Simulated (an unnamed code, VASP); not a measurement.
TaN: VASP beside the unnamed code

Contents of INCAR:

```
SYSTEM = TaN
PREC = Accurate
ENCUT = 700
EDIFF = 1E-6
ISMEAR = -1
SIGMA = 0.05
LREAL = .FALSE.
LASPH = .TRUE.
NELM = 200
ALGO = Normal
ISIF = 2
LWAVE = .FALSE.
LCHARG = .FALSE.
LNONCOLLINEAR = .TRUE.
MAGMOM = 0 0 0 0 0 0
LORBIT = 11
LSORBIT = .TRUE.
GGA_COMPAT = .FALSE.
LORBMOM = .TRUE.
LMAXMIX = 4
GGA = PS
NBANDS = 30
```

KPOINTS

```
Automatic mesh
0
G
  10 10 9
  0 0 0
```

The input POSCAR:

```
TaN
1.0
    2.9380000000      0.0000000000      0.0000000000
   -1.4690000000      2.5443826363      0.0000000000
    0.0000000000      0.0000000000      2.8830000000
Ta N
1 1
Direct
    0.0000000000      0.0000000000      0.5000000000
    0.6666666667      0.3333333333      0.0000000000
```

input.yaml

```yaml
crystal:
  lattice:
    - [2.938, 0.0, 0.0]
    - [-1.469, 2.5443826363, 0.0]
    - [0.0, 0.0, 2.883]
  atoms:
    - { symbol: Ta, position: [0.0, 0.0, 0.5] }
    - { symbol: "N", position: [0.6666666667, 0.3333333333, 0.0] }
hamiltonian:
  xc: pbesol
  pseudopotentials: { kind: paw_fr }
magnetization:
  noncollinear: true
  spin_orbit: true
kpoints:
  mp_grid: { grid: [10, 10, 9] }
  band_path:
    path:
      - [[0.0, 0.0, 0.0], [0.5, 0.0, 0.0], [0.3333333333, 0.3333333333, 0.0], [0.0, 0.0, 0.0], [0.0, 0.0, 0.5], [0.5, 0.0, 0.5], [0.3333333333, 0.3333333333, 0.5], [0.0, 0.0, 0.5]]
      - [[0.5, 0.0, 0.5], [0.5, 0.0, 0.0]]
      - [[0.3333333333, 0.3333333333, 0.0], [0.3333333333, 0.3333333333, 0.5]]
    npoints: 14
scf:
  occupations: { method: fermi_dirac, width: 0.05 }
  n_extra_bands: 6
output:
  forces: true
  stress: true
  eigenvalues: true
  fatbands: true
```

Alike in both runs: functional PBEsol; k mesh 10 × 10 × 9; occupations fermi-dirac, width 0.05 eV; non-collinear spin, spin-orbit coupling.

```csv
,VASP,unnamed code
version,VASP 6.6.1,unnamed code
potentials or method,"VASP PAW PBE potentials, release 64 (Ta_sv_GW, N)",unnamed-code PAW
plane-wave cutoff (eV),700,420
valence electrons in the cell,18,18
task,single point,band structure
```

The unnamed code gave:

| Item | Value |
| --- | --- |
| pressure (GPa) | -5.2 |
| traceless stress, the component that is largest in VASP (GPa) | -0.36 |

Question: Which values does VASP return?

Answer: Pressure (GPa): -4.8; traceless stress, the component that is largest in VASP (GPa): -0.27.

VASP's potentials were made for PBE, not for PBEsol.

Cost of the runs:

- unnamed code: 8.9 s of wall time on 2 threads of an AMD EPYC 7R13 (Zen 3), started by `dft run input.yaml --threads 2 --pin off --max-ram 5632MiB --backend cpu --events-out ev --progress --plain --runs-dir out`.

Each time is that of a single run on a host shared with other jobs, which can slow it. A run may also have computed things that aren't shown. The unnamed code was a development build. These times show the scale of the cost.
